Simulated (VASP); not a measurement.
# Hg (P6/mmm) in VASP: a series of runs, part 2 of 2

VASP 6.6.1.

### 4 Single point, RPBE

This run uses another cell than the first one, of 105.08 Å³/atom.

INCAR reads:

```
PREC = Accurate
ENCUT = 520
EDIFF = 1E-7
ISMEAR = -1
SIGMA = 0.1
LREAL = False
LASPH = True
NELM = 100
ALGO = Normal
ISIF = 2
LWAVE = False
LCHARG = False
GGA = RP
NBANDS = 25
```

KPOINTS reads:

```
regular mesh
0
Gamma
  7 7 10
```

POSCAR reads:

```
Hg
1.0
    8.4072025042      0.0000000000      0.0000000000
   -4.2036012521      7.2808509434      0.0000000000
    0.0000000000      0.0000000000      5.1499543005
Hg
3
Direct
    1.0000000000      1.0000000000      0.0000000000
    0.3333333333      0.6666666667      0.5000000000
    0.6666666667      0.3333333333      0.5000000000
```

Potentials or basis: VASP PAW PBE potentials, release 64 (Hg).

Run with:

```bash
$ cat potpaw_PBE.64/Hg/POTCAR > POTCAR
$ mpirun -np 1 vasp_std > vasp.out
```

OUTCAR:

```text
PREC = Accurate
   ENCUT = 520
   EDIFF = 1E-7
   ISMEAR = -1
   LREAL = False
   LASPH = True
   NELM = 100
   ISIF = 2
   GGA = RP

 ion  position               nearest neighbor table
   1  0.000  0.000  0.000-
   2  0.333  0.667  0.500-
   3  0.667  0.333  0.500-

  LATTYP: Found a hexagonal cell.
 ALAT       =     8.4072025042
 C/A-ratio  =     0.6125645597

  Lattice vectors:

[... 858 lines left out ...]

 [... further k-points ...]

------------------------ aborting loop because EDIFF is reached ----------------------------------------

  FORCE on cell =-STRESS in cart. coord.  units (eV):
  Direction    XX          YY          ZZ          XY          YZ          ZX
  --------------------------------------------------------------------------------------
  -------------------------------------------------------------------------------------
  Total       -0.0240750     -0.0240750     -0.0453330      0.0000000     -0.0000000      0.0000000
  in kB       -0.1223600     -0.1223600     -0.2304031      0.0000000     -0.0000000      0.0000000
  external PRESSURE =      -0.1583743 kB  Pullay stress =       0.0000000 kB

 VOLUME and BASIS-vectors are now :
 -----------------------------------------------------------------------------
  energy-cutoff  :      520.00
  volume of cell :      315.24
      direct lattice vectors                 reciprocal lattice vectors
     8.407202504  0.000000000  0.000000000     0.118945630  0.068673292  0.000000000
    -4.203601252  7.280850943  0.000000000     0.000000000  0.137346583  0.000000000
     0.000000000  0.000000000  5.149954301     0.000000000  0.000000000  0.194176480

 POSITION                                       TOTAL-FORCE (eV/Angst)
 -----------------------------------------------------------------------------------
      0.00000      0.00000      0.00000         0.000000      0.000000      0.000000
     -0.00000      4.85390      2.57498        -0.000000      0.000000      0.000000
      4.20360      2.42695      2.57498         0.000000      0.000000     -0.000000
 -----------------------------------------------------------------------------------
    total drift:                                0.000000     -0.000000      0.000000

  FREE ENERGIE OF THE ION-ELECTRON SYSTEM (eV)
  ---------------------------------------------------
  free  energy   TOTEN  =        -0.1043989303 eV

  energy  without entropy=       -0.1043989284  energy(sigma->0) =       -0.10439893
```

OSZICAR:

```text
N       E                     dE             d eps       ncg     rms          rms(c)
DAV:   1     0.240395453506E+03    0.24040E+03   -0.13420E+04  2400   0.111E+03
DAV:   2     0.157809061828E+02   -0.22461E+03   -0.20820E+03  2803   0.254E+02
DAV:   3     0.238447793949E-01   -0.15757E+02   -0.15676E+02  2652   0.690E+01
DAV:   4    -0.104358201691E+00   -0.12820E+00   -0.12807E+00  2812   0.643E+00
DAV:   5    -0.105386835801E+00   -0.10286E-02   -0.10284E-02  2724   0.531E-01    0.401E-01
DAV:   6    -0.104425789482E+00    0.96105E-03   -0.39305E-03  2658   0.489E-01    0.958E-02
DAV:   7    -0.104379902406E+00    0.45887E-04   -0.30916E-04  2619   0.136E-01    0.437E-02
DAV:   8    -0.104401059283E+00   -0.21157E-04   -0.89741E-05  2476   0.839E-02    0.390E-03
DAV:   9    -0.104399412893E+00    0.16464E-05   -0.23079E-06  2780   0.114E-02    0.195E-03
DAV:  10    -0.104399014588E+00    0.39831E-06   -0.15668E-07  2110   0.279E-03    0.114E-03
DAV:  11    -0.104398930269E+00    0.84318E-07   -0.18232E-07  2109   0.364E-03
   1 F= -.10439893E+00 E0= -.10439893E+00  d E =-.190497E-08
```

stdout:

```text
POSCAR found type information on POSCAR Hg
 POSCAR found :  1 types and       3 ions
 scaLAPACK will be used
 -----------------------------------------------------------------------------
|                                                                             |
|                                                                             |
|     You enforced a specific xc type in the INCAR file but a different       |
|     I HOPE YOU KNOW WHAT YOU ARE DOING!                                     |
|                                                                             |
 -----------------------------------------------------------------------------

 LDA part: xc-table for (Slater+PW92), standard interpolation
 POSCAR, INCAR and KPOINTS ok, starting setup
 FFT: planning ... GRIDC
 FFT: planning ... GRID_SOFT
 FFT: planning ... GRID
 WAVECAR not read
 entering main loop
```

Wall time 3.3 min (1 thread of Oxide Virtual Turin-like, shared host); peak memory 0.55 GiB.

What came out:

- Free energy: -0.1044 eV
- Pressure: 0.0 GPa
- Band gap on the k mesh: 4.08 eV (least direct gap 4.31 eV)

Levels at points of the mesh, in eV from the valence-band top:
| k point | band 14 | band 15 | band 16 | band 17 | band 18 | band 19 | band 20 | band 21 | band 22 | band 23 |
| --- | --- | --- | --- | --- | --- | --- | --- | --- | --- | --- |
| (0.00, 0.00, 0.00) | -3.50 | -3.50 | -1.01 | -0.33 | -0.23 | 4.72 | 4.72 | 4.79 | 4.79 | 6.32 |
| (0.00, 0.00, 0.50) | -3.50 | -3.49 | -0.56 | -0.31 | 0.00 | 4.31 | 4.81 | 5.30 | 5.30 | 5.32 |

Caveat: the nearest neighbours stand farther apart than a usual bond; the PAW data sets were made with another functional, which shifts forces and pressure a little; spin-orbit coupling is left out, which moves the levels of the heavy elements.

### 5 The runs side by side

| task | cell | k mesh | cutoff (eV) | gap on the mesh (eV) | pressure (GPa) |
| --- | --- | --- | --- | --- | --- |
| relaxation of cell and atoms | relaxed from a = 5.071, b = 5.071, c = 3.108 Å, angles 90.0, 90.0, 120.0°, 3 atoms | 7 × 7 × 10 | 600 | 3.75 | 0.0 |
| single point | a = 8.407, b = 8.407, c = 5.150 Å, angles 90.0, 90.0, 120.0°, 3 atoms | 6 × 6 × 8 | 520 | 4.06 | 0.0 |
| single point | a = 8.407, b = 8.407, c = 5.150 Å, angles 90.0, 90.0, 120.0°, 3 atoms | 7 × 7 × 10 | 520 | 4.08 | 0.0 |

Alike in all rows: level RPBE; potentials or basis VASP PAW PBE potentials, release 64 (Hg); no spin polarisation; smearing fermi-dirac 0.1 eV.

Caveats: the PAW data sets were made with another functional, which shifts forces and pressure a little; spin-orbit coupling is left out, which moves the levels of the heavy elements; the nearest neighbours stand farther apart than a usual bond (at least some runs); the volume moved by over 15 % at a fixed basis, so the end points are rough (at least some runs).

Absolute energies hang on the potentials; compare differences alone.
